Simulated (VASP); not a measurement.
# SnSe2 (P-3m1) in VASP: settings compared

SnSe2 is run at these levels: PBE-based screened hybrid with 5 % exact exchange, PBE-based screened hybrid with 20 % exact exchange; tasks: single point.

All numbers are computed with VASP 6.6.1; they aren't measurements. Logs are shortened: lines on timing, memory, paths and dates and some standing lists are left out, and cuts for length are marked.

### Step 1. The cell of the first run

It takes space group P-3m1 (No. 164, trigonal). Conventional cell: a = 3.811 Å, b = 3.811 Å, c = 6.136 Å, α = 90.00°, β = 90.00°, γ = 120.00°. Within 3.5 Å of Sn (site symmetry -3m) lie 6 Se at 2.68 Å. Se (site symmetry 3m) has 3 Sn at 2.68 Å within 3.5 Å.

### Step 2. Single point, PBE-based screened hybrid with 5 % exact exchange

The input, POSCAR:

```
SnSe2
1.0
    3.8110000000      0.0000000000      0.0000000000
   -1.9055000000      3.3004228138      0.0000000000
    0.0000000000      0.0000000000      6.1360000000
Sn Se
1 2
Direct
    0.0000000000      0.0000000000      0.0000000000
    0.3333330000      0.6666670000      0.2490000000
    0.6666670000      0.3333330000      0.7510000000
```

The input, INCAR.step1:

```
PREC = Accurate
ENCUT = 400
EDIFF = 1E-5
ISMEAR = 0
SIGMA = 0.02
LREAL = False
LASPH = True
NELM = 120
ALGO = Normal
ISIF = 2
LWAVE = True
LCHARG = False
GGA = PE
NBANDS = 20
GGA_COMPAT = False
```

The input, INCAR.step2:

```
PREC = Accurate
ENCUT = 400
EDIFF = 1E-6
ISMEAR = 0
SIGMA = 0.02
LREAL = False
LASPH = True
NELM = 120
ALGO = Normal
ISIF = 2
LWAVE = False
LCHARG = False
GGA = PE
LHFCALC = True
AEXX = 0.05
HFSCREEN = 0.20786987370883472
PRECFOCK = Normal
ISTART = 1
NBANDS = 20
GGA_COMPAT = False
```

The input, KPOINTS:

```
regular mesh
0
Gamma
  6 6 2
```

Potentials or basis: VASP PAW PBE potentials, release 64 (Sn_d, Se).

Launch:

```
$ cat potpaw_PBE.64/Sn_d/POTCAR potpaw_PBE.64/Se/POTCAR > POTCAR
$ cp INCAR.step1 INCAR
$ mpirun -np 1 vasp_std > vasp.out
$ cp INCAR.step2 INCAR
$ mpirun -np 1 vasp_std > vasp.out
```

OUTCAR:

```text
PREC = Accurate
   ENCUT = 400
   EDIFF = 1E-6
   ISMEAR = 0
   LREAL = False
   LASPH = True
   NELM = 120
   ISIF = 2
   GGA = PE
   LHFCALC = True
   AEXX = 0.05
   HFSCREEN = 0.20786987370883472
   PRECFOCK = Normal
   ISTART = 1

 ion  position               nearest neighbor table
   1  0.000  0.000  0.000-   2 2.68   3 2.68   2 2.68   3 2.68   3 2.68   2 2.68
   2  0.333  0.667  0.249-   1 2.68   1 2.68   1 2.68
   3  0.667  0.333  0.751-   1 2.68   1 2.68   1 2.68

  LATTYP: Found a hexagonal cell.
 ALAT       =     3.8110000000
 C/A-ratio  =     1.6100760955

  Lattice vectors:

 A1 = (   3.8110000000,   0.0000000000,   0.0000000000)
 A2 = (  -1.9055000000,   3.3004228138,   0.0000000000)
 A3 = (   0.0000000000,   0.0000000000,   6.1360000000)

Analysis of symmetry for initial positions (statically):
=====================================================================
 Subroutine PRICEL returns:
 Original cell was already a primitive cell.

 Routine SETGRP: Setting up the symmetry group for a
 hexagonal supercell.

 Subroutine GETGRP returns: Found 12 space group operations
 (whereof 12 operations were pure point group operations)
 out of a pool of 24 trial point group operations.

The static configuration has the point symmetry D_3d.

Analysis of symmetry for dynamics (positions and initial velocities):
=====================================================================
 Subroutine PRICEL returns:
 Original cell was already a primitive cell.

 Routine SETGRP: Setting up the symmetry group for a
 hexagonal supercell.

 Subroutine GETGRP returns: Found 12 space group operations
 (whereof 12 operations were pure point group operations)
 out of a pool of 24 trial point group operations.

The dynamic configuration has the point symmetry D_3d.

 Subroutine INISYM returns: Found 12 space group operations
 (whereof 12 operations are pure point group operations),
 and found     1 'primitive' translations

----------------------------------------------------------------------------------------

                                     Primitive cell

  volume of cell :      77.1781

  direct lattice vectors                    reciprocal lattice vectors
     3.811000000  0.000000000  0.000000000     0.262398321  0.151495741  0.000000000
    -1.905500000  3.300422814  0.000000000     0.000000000  0.302991482  0.000000000
     0.000000000  0.000000000  6.136000000     0.000000000  0.000000000  0.162972621

  length of vectors
     3.811000000  3.811000000  6.136000000     0.302991482  0.302991482  0.162972621

  position of ions in fractional coordinates (direct lattice)
     0.000000000  0.000000000  0.000000000
     0.333333000  0.666667000  0.249000000
     0.666667000  0.333333000  0.751000000

  ion indices of the primitive-cell ions
   primitive index   ion index
                 1           1
                 2           2
                 3           3

----------------------------------------------------------------------------------------

 KPOINTS: regular mesh

Automatic generation of k-mesh.
 Grid dimensions read from file:
 generate k-points for:    6    6    2

 Generating k-lattice:

  Cartesian coordinates                     Fractional coordinates (reciprocal lattice)
     0.043733053  0.025249290  0.000000000     0.166666667  0.000000000  0.000000000
     0.000000000  0.050498580  0.000000000     0.000000000  0.166666667  0.000000000
     0.000000000  0.000000000  0.081486310     0.000000000  0.000000000  0.500000000

  Length of vectors
     0.050498580  0.050498580  0.081486310

  Shift w.r.t. Gamma in fractional coordinates (k-lattice)
     0.000000000  0.000000000  0.000000000

 Subroutine IBZKPT returns following result:
 ===========================================

 Found     14 irreducible k-points:

 Following reciprocal coordinates:
            Coordinates               Weight
  0.000000  0.000000  0.000000      1.000000
  0.166667 -0.000000  0.000000      6.000000
  0.333333  0.000000  0.000000      6.000000
  0.500000  0.000000  0.000000      3.000000
  0.166667  0.166667  0.000000      6.000000
  0.333333  0.166667  0.000000     12.000000
  0.333333  0.333333  0.000000      2.000000
  0.000000  0.000000  0.500000      1.000000
  0.166667 -0.000000  0.500000      6.000000
  0.333333  0.000000  0.500000      6.000000
  0.500000  0.000000  0.500000      3.000000
  0.166667  0.166667  0.500000      6.000000
  0.333333  0.166667  0.500000     12.000000
  0.333333  0.333333  0.500000      2.000000
   k-points           NKPTS =     14   k-points in BZ     NKDIM =     72   number of bands    NBANDS=     20
   number of dos      NEDOS =    301   number of ions     NIONS =      3
   total plane-waves  NPLWV =  31360
   dimension x,y,z NGX =    28 NGY =   28 NGZ =   40
   dimension x,y,z NGXF=    56 NGYF=   56 NGZF=   80
   ions per type =               1   2
   NGX,Y,Z   is equivalent  to a cutoff of  12.21, 12.21, 10.84 a.u.
   NGXF,Y,Z  is equivalent  to a cutoff of  24.43, 24.43, 21.67 a.u.
 SYSTEM =  unknown system
   PREC   = accura    normal or accurate (medium, high low for compatibility)
   ISTART =      1    job   : 0-new  1-cont  2-samecut
   ICHARG =      0    charge: 1-file 2-atom 10-const
   ISPIN  =      1    spin polarized calculation?
   LNONCOLLINEAR =      F non collinear calculations
   LSORBIT =      F    spin-orbit coupling
   LASPH  =      T    aspherical Exc in radial PAW
   ENCUT  =  400.0 eV  29.40 Ry    5.42 a.u.   6.21  6.21 10.01*2*pi/ulx,y,z
   NELM   =    120;   NELMIN=  2; NELMDL=  0     # of ELM steps
   EDIFF  = 0.1E-05   stopping-criterion for ELM
   LREAL  =      F    real-space projection
   EDIFFG = 0.1E-04   stopping-criterion for IOM
   NSW    =      0    number of steps for IOM
   IBRION =     -1    ionic relax: 0-MD 1-quasi-New 2-CG
   NFREE  =      0    steps in history (QN), initial steepest desc. (CG)
   ISIF   =      2    stress and relaxation
   ISYM   =      3    0-nonsym 1-usesym 2-fastsym
   POTIM  = 0.5000    time-step for ionic-motion
   TEBEG  =    0.0;   TEEND  =   0.0 temperature during run
   PSTRESS=    0.0 pullay stress
   NELECT =      26.0000    total number of electrons
   NUPDOWN=      -1.0000    fix difference up-down
   EMIN   =  10.00;   EMAX   =-10.00  energy-range for DOS
   EFERMI =   0.00;   METHOD = LEGACY
   ISMEAR =     0;   SIGMA  =   0.02  broadening in eV -4-tet -1-fermi 0-gaus
   EFERMI_NEDOS =   21; number of points for ismear=-14 and -15
   IALGO  =     38    algorithm
   IMIX   =      1    mixing-type and parameters
     AMIX     =   0.40;   BMIX     =  1.00
     AMIX_MAG =   1.60;   BMIX_MAG =  1.00
  volume/ion in A,a.u.               =      25.73       173.61
  Fermi-wavevector in a.u.,A,eV,Ry     =   1.139116  2.152617 17.654722  1.297585
  Thomas-Fermi vector in A             =   2.275820
   LORBIT       =      0    0 simple, 1 ext, 2 COOP (PROOUT), +10 PAW based schemes
   GGA     = PE    functional components
   LHFCALC =     T    Hartree Fock is set to
   PRECFOCK=normal    Normal, Fast or Accurate (Low or Medium for compatibility)
   ENCUT4O =  -1.0   cutoff for four orbital integrals eV
   NKREDX  =     1    reduce k-point grid by
   NKREDY  =     1    reduce k-point grid by
   NKREDZ  =     1    reduce k-point grid by
   AEXX    =    0.0500 exact exchange contribution
   HFSCREEN=    0.2079 screening length (either q_TF or 0.3 A-1)
   HFSCREENC=   0.2079 screening length for correlation (either q_TF or 0.3 A-1)
   ENCUTFOCK=  -1.0 apply spherical cutoff to Coloumb kernel
   IVDW    =     0    specifies the selected vdW correction
   LEPSILON=     F    determine dielectric tensor
   LRPA    =     F    only Hartree local field effects (RPA)
 non-spin polarized calculation
 Gauss-broadening in eV      SIGMA  =   0.02
  energy-cutoff  :      400.00
  volume of cell :       77.18
 maximum number of plane-waves:      1422
 NGX is ok and might be reduce to    28

 number of electron      26.0000016 magnetization

 Free energy of the ion-electron system (eV)
  ---------------------------------------------------
  ext. energy  EPLUGINS =         0.00000000
  ---------------------------------------------------
  free energy    TOTEN  =       -12.28551983 eV

  energy without entropy =      -12.28551983  energy(sigma->0) =      -12.28551983

 E-fermi :   4.2198     XC(G=0):  -9.1350

 val. band max:        4.0540459314   @ k =   0.0000   0.0000   0.0000
 cond. band min:       5.0616734821   @ k =   0.5000   0.0000   0.5000
 fundamental gap:      1.0076275507
 Fermi energy:         4.2197639487

 k-point     1 :       0.0000    0.0000    0.0000
  band No.  band energies     occupation
      1     -17.6117      2.00000
      2     -17.6117      2.00000
      3     -17.5705      2.00000
      4     -17.5548      2.00000
      5     -17.5548      2.00000
      6     -10.2034      2.00000
[... 12 lines left out ...]
     19      13.2051      0.00000
     20      13.2051      0.00000

 k-point     2 :       0.1667   -0.0000    0.0000
  band No.  band energies     occupation
      1     -17.6262      2.00000
      2     -17.6037      2.00000
      3     -17.5646      2.00000
      4     -17.5579      2.00000
      5     -17.5517      2.00000
      6      -9.9220      2.00000
[... 12 lines left out ...]
     19      12.5321      0.00000
     20      13.4752      0.00000

 k-point     3 :       0.3333    0.0000    0.0000
  band No.  band energies     occupation
      1     -17.6580      2.00000
      2     -17.5947      2.00000
      3     -17.5725      2.00000
      4     -17.5418      2.00000
      5     -17.5383      2.00000
      6      -9.1674      2.00000
[... 12 lines left out ...]
     19      13.2189      0.00000
     20      14.0764      0.00000

 k-point     4 :       0.5000    0.0000    0.0000
  band No.  band energies     occupation
      1     -17.6744      2.00000
      2     -17.5933      2.00000
      3     -17.5772      2.00000
      4     -17.5325      2.00000
      5     -17.5284      2.00000
      6      -8.5056      2.00000
[... 199 lines left out ...]
 k-point    13 :       0.3333    0.1667    0.5000
  band No.  band energies     occupation
      1     -17.6592      2.00000
      2     -17.6062      2.00000
      3     -17.5680      2.00000
      4     -17.5423      2.00000
      5     -17.5310      2.00000
      6      -8.4760      2.00000
[... 12 lines left out ...]
     19      12.7129      0.00000
     20      13.9395      0.00000

 k-point    14 :       0.3333    0.3333    0.5000
  band No.  band energies     occupation
      1     -17.6351      2.00000
      2     -17.6351      2.00000
      3     -17.5503      2.00000
      4     -17.5503      2.00000
      5     -17.5368      2.00000
      6      -8.0124      2.00000
[... 12 lines left out ...]
     19      13.2669      0.00000
     20      13.3452      0.00000

------------------------ aborting loop because EDIFF is reached ----------------------------------------

  FORCE on cell =-STRESS in cart. coord.  units (eV):
  Direction    XX          YY          ZZ          XY          YZ          ZX
  --------------------------------------------------------------------------------------
  -------------------------------------------------------------------------------------
  Total        2.1901048      2.1901048      2.7867169      0.0000000      0.0000000     -0.0000000
  in kB       45.4654606     45.4654606     57.8508244      0.0000000      0.0000000     -0.0000000
  external PRESSURE =      49.5939152 kB  Pullay stress =       0.0000000 kB

 VOLUME and BASIS-vectors are now :
 -----------------------------------------------------------------------------
  energy-cutoff  :      400.00
  volume of cell :       77.18
      direct lattice vectors                 reciprocal lattice vectors
     3.811000000  0.000000000  0.000000000     0.262398321  0.151495741  0.000000000
    -1.905500000  3.300422814  0.000000000     0.000000000  0.302991482  0.000000000
     0.000000000  0.000000000  6.136000000     0.000000000  0.000000000  0.162972621

 POSITION                                       TOTAL-FORCE (eV/Angst)
 -----------------------------------------------------------------------------------
      0.00000      0.00000      0.00000         0.000000      0.000000      0.000000
     -0.00000      2.20028      1.52786        -0.000000     -0.000000      0.705963
      1.90550      1.10014      4.60814         0.000000      0.000000     -0.705963
 -----------------------------------------------------------------------------------
    total drift:                                0.000000      0.000000      0.000001

  FREE ENERGIE OF THE ION-ELECTRON SYSTEM (eV)
  ---------------------------------------------------
  free  energy   TOTEN  =       -12.2855198344 eV

  energy  without entropy=      -12.2855198344  energy(sigma->0) =      -12.28551983
```

It took 23 min on 1 thread of Intel Xeon 8259CL, shared host; peak memory 0.29 GiB.

Results:

| Property | Result |
| --- | --- |
| Free energy | -12.2855 eV |
| Pressure | 5.0 GPa |
| Largest force | 0.706 eV/Å |
| Band gap on the k mesh | 1.01 eV (least direct gap 1.25 eV) |

Forces in eV/Å, atoms in the order of the input:
```
Sn   0.000  0.000  0.000
Se   0.000  0.000  0.706
Se   0.000  0.000 -0.706
```

Stress tensor (GPa, compression positive):
```
4.55 0.00 0.00
0.00 4.55 0.00
0.00 0.00 5.79
```

Caveat: the k points lie up to 0.51 Å⁻¹ apart; the PAW data sets were made with another functional, which shifts forces and pressure a little; spin-orbit coupling is left out, which moves the levels of the heavy elements. A k mesh can miss the band edges.

### Step 3. Single point, PBE-based screened hybrid with 20 % exact exchange

POSCAR is that of step 2.

The input, INCAR.step1:

```
SYSTEM = SnSe2
PREC = Accurate
ENCUT = 400
EDIFF = 1E-5
ISMEAR = 0
SIGMA = 0.02
LREAL = .False.
LASPH = .True.
NELM = 120
ALGO = Normal
ISIF = 2
LWAVE = .True.
LCHARG = .False.
NBANDS = 20
GGA = PE
GGA_COMPAT = .False.
```

The input, INCAR.step2:

```
SYSTEM = SnSe2
PREC = Accurate
ENCUT = 400
EDIFF = 1E-6
ISMEAR = 0
SIGMA = 0.02
LREAL = .False.
LASPH = .True.
NELM = 120
ALGO = Normal
ISIF = 2
LWAVE = .False.
LCHARG = .False.
GGA = PE
LHFCALC = .True.
AEXX = 0.2
HFSCREEN = 0.20786987370883472
PRECFOCK = Normal
NBANDS = 20
ISTART = 1
GGA_COMPAT = .False.
```

The input, KPOINTS:

```
regular mesh
0
Gamma
  6 6 2
  0 0 0
```

Potentials or basis: VASP PAW PBE potentials, release 64 (Sn_d, Se).

Launch:

```
$ cat potpaw_PBE.64/Sn_d/POTCAR potpaw_PBE.64/Se/POTCAR > POTCAR
$ cp INCAR.step1 INCAR
$ mpirun -np 1 vasp_std > vasp.out
$ cp INCAR.step2 INCAR
$ mpirun -np 1 vasp_std > vasp.out
```

Wall time 32 min (1 thread of Intel Xeon 8259CL, shared host); peak memory 0.29 GiB.

The run converged. Its results:

```
Free energy            : -13.9563 eV
Pressure               : 3.2 GPa
Largest force          : 0.419 eV/Å
Band gap on the k mesh : 1.44 eV (least direct gap 1.74 eV)
```

Forces on the atoms (eV/Å):
```
Sn   0.000  0.000  0.000
Se   0.000  0.000  0.419
Se   0.000  0.000 -0.419
```

Stress tensor (GPa, compression positive):
```
2.71 0.00 0.00
0.00 2.71 0.00
0.00 0.00 4.03
```

Levels at points of the mesh, in eV from the valence-band top:
```
           k point  band 10  band 11  band 12  band 13  band 14  band 15  band 16  band 17
(0.00, 0.00, 0.00)    -0.71    -0.36    -0.36     0.00     1.74     3.64     5.43     5.43
(0.50, 0.00, 0.00)    -3.09    -2.83    -1.20    -0.28     1.70     4.52     6.16     6.32
(0.00, 0.00, 0.50)    -0.81    -0.81    -0.20    -0.20     3.12     3.62     5.14     5.14
(0.50, 0.00, 0.50)    -2.65    -2.09    -0.86    -0.69     1.44     4.99     5.61     6.56
```

Caveat: the k points lie up to 0.51 Å⁻¹ apart; the PAW data sets were made with another functional, which shifts forces and pressure a little; spin-orbit coupling is left out, which moves the levels of the heavy elements. A k mesh can miss the band edges.
